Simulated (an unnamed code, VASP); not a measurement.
# One calculation of LaH, two programs

```xyz
4
Lattice="4.0386 0.0000 0.0000 -2.0193 3.4975 0.0000 0.0000 0.0000 6.2309" Properties=species:S:1:pos:R:3 pbc="T T T"
La    2.0193    1.1658    4.5767
La    0.0000    2.3317    1.6543
H     2.0193    1.1658    2.1159
H     0.0000    2.3317    4.1151
```

Change from the starting cell: species swapped into the GdBr type (P-3m1, No. 164).

Alike in both runs: functional PBE; k mesh 7 × 7 × 3; occupations gaussian, width 0.2 eV; no spin polarisation.

The unnamed code relaxed the structure, and its values are those at the end. VASP's run is a single point on that final structure, the one shown.

|  | VASP | unnamed code |
| --- | --- | --- |
| version | VASP 6.6.1 | unnamed code |
| potentials or method | VASP PAW PBE potentials, release 64 (La, H) | scalar-relativistic, plane waves, PAW |
| plane-wave cutoff (eV) | 520 | 420 |
| valence electrons in the cell | 24 | 24 |

|  | VASP | unnamed code | unnamed code less VASP |
| --- | --- | --- | --- |
| gap on the k mesh at the Fermi level (eV) | none | none | - |
| pressure (GPa) | 0.1 | 0.1 | +0.09 |
| rms of the force components (eV/Å) | 0.004 | 0.004 | +0.0002 |

A gap of «none» marks a metal or a gap that the smearing closes.

Neither program's run includes spin-orbit coupling.

Time and hardware:

- unnamed code: 37 s of wall time on 1 thread of an Arm Neoverse V1, started by `dft run input.yaml --threads 1 --pin off --max-ram 2560MiB --backend cpu --events-out ev --progress --plain --runs-dir out`.

Each time is that of a single run on a shared host, so it is rough. The unnamed code's time covers its whole relaxation, of 15 steps. The unnamed code was a development build.
